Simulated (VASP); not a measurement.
A run of VASP 6.6.1:

File INCAR:

```
SYSTEM = BN
ALGO     = Normal         ! electronic algorithm
EDIFF    = 1E-6           ! SCF threshold, eV
ENCUT    = 600            ! plane-wave cutoff, eV
GGA      = PE             ! functional
GGA_COMPAT= .False.      
ISIF     = 2              ! what is computed and relaxed
ISMEAR   = 0              ! smearing method
LASPH    = .True.         ! aspherical terms in the spheres
LCHARG   = .False.        ! write CHGCAR
LREAL    = .False.        ! projectors in reciprocal space
LWAVE    = .False.        ! write WAVECAR
NBANDS   = 16             ! bands
NELM     = 120            ! most SCF steps
PREC     = Accurate       ! precision mode
SIGMA    = 0.05           ! smearing width, eV
```

KPOINTS

```
k-points
0
Gamma
  12 12 6
  0 0 0
```

POSCAR

```
BN
1.0
    2.6266166594      0.0000000000      0.0000000000
   -1.3133083297      2.2747167531      0.0000000000
    0.0000000000      0.0000000000      3.9961345856
B N
2 2
Direct
    0.6666666667      0.3333333333      0.9998064452
    0.3333333333      0.6666666667      0.4998064452
    0.6666666667      0.3333333333      0.6843714630
    0.3333333333      0.6666666667      0.1843714630
```

Potentials or basis: VASP PAW PBE potentials, release 64 (B, N).

The run is started by

```bash
$ cat potpaw_PBE.64/B/POTCAR potpaw_PBE.64/N/POTCAR > POTCAR
$ mpirun -np 1 vasp_std > vasp.out
```

Hardware: 1 thread of Intel(R) Xeon(R) Processor (Emerald Rapids), with other jobs on the host.

Q: How long does it take, and how much memory?

A: It took 28 s on 1 thread of Intel(R) Xeon(R) Processor (Emerald Rapids), on a shared host, peak memory 0.16 GiB. Counts: scf iterations 13, k points 76.
